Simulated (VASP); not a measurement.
Wanted: the native input for a VASP 6.6.1 run.

* Task: single point
* Functional: PBEsol
* Dispersion: D4
* Potentials or basis: VASP PAW PBE potentials, release 64 (P)
* Cutoff: 400 eV
* k mesh: 12 × 9 × 1
* Occupations: gaussian, width 0.04 eV
* Spin: no spin polarisation
* Dipole correction: yes
* Further INCAR settings: ALGO = Normal; EDIFF = 1e-06; NBANDS = 18; NELMDL = -8

The structure of P lies in POSCAR:

```
P
1.0
    3.1924730731      0.0000000000      0.0000000000
    0.0000000000      4.4501139807      0.0000000000
    0.0000000000      0.0000000000     23.6130587164
P
4
Direct
    0.5000000000      0.5789018819      0.6028530747
    0.0000000000      0.9210981181      0.6028530747
    0.0000000000      0.0825440955      0.6942489763
    0.5000000000      0.4174559045      0.6942489763
```

The input as run:

INCAR

```
PREC = Accurate
ENCUT = 400
EDIFF = 1E-6
ISMEAR = 0
SIGMA = 0.04
LREAL = False
LASPH = True
NELM = 120
ALGO = Normal
ISIF = 2
LWAVE = False
LCHARG = False
LDIPOL = True
IDIPOL = 3
DIPOL = 0.5 0.5 0.649
GGA = PS
IVDW = 13
NBANDS = 18
GGA_COMPAT = False
NELMDL = -8
```

KPOINTS

```
regular mesh
0
Gamma
  12 9 1
```

Potentials or basis: VASP PAW PBE potentials, release 64 (P).

Command:

```bash
$ cat potpaw_PBE.64/P/POTCAR > POTCAR
$ mpirun -np 1 vasp_std > vasp.out
```

It gave:

| Item | Value |
| --- | --- |
| Largest force | 0.413 eV/Å |
| Band gap on the k mesh | 0.41 eV (least direct gap 0.42 eV) |
| Dispersion energy per atom | -0.139 eV |

Caveat: the PAW data sets were made with another functional, which shifts forces and pressure a little.

Run time: 8.5 min on 1 thread of Intel Xeon 8259CL, with other jobs on the host, peak memory 0.37 GiB.
